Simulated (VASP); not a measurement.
Runs of VASP 6.6.1 on Cr. The structure is that of space group Im-3m (No. 229), or close to it. The cells are those of the table. 

| cell | gap on the mesh (eV) | pressure (GPa) |
| --- | --- | --- |
| a = 2.575 Å, angles 109.5°, 1 atom | none | (b) |
| a = 2.479 Å, angles 109.5°, 1 atom | none | -0.6 |
| a = 2.376 Å, angles 109.5°, 1 atom | none | (a) |
| a = 2.411 Å, angles 109.5°, 1 atom | none | 23.8 |
| a = 2.446 Å, angles 109.5°, 1 atom | none | 10.3 |

Alike in all rows: task single point; level revPBE; potentials or basis VASP PAW PBE potentials, release 64 (Cr_pv); no spin polarisation; k mesh 25 × 25 × 25; cutoff (eV) 500; smearing fermi-dirac 0.1 eV.

**Question.** Fill in the values left out.

**Answer.** (a) 40.5; (b) -22.3.

Caveats: the PAW data sets were made with another functional, which shifts forces and pressure a little; the run has no spin polarisation; the cell stands under pressure (at least some runs); the cell stands under tension (at least some runs).

A gap of «none» marks levels without a gap at the run's occupations.

Run times: 5 timed runs behind this (revPBE single point) took 35 to 47 s of wall time each (median 44 s), on one MPI rank of Intel Xeon (Emerald Rapids) or Intel Xeon 8481C. Launch command: `mpirun -np 1 vasp_std > vasp.out`. The hosts were shared with other jobs.
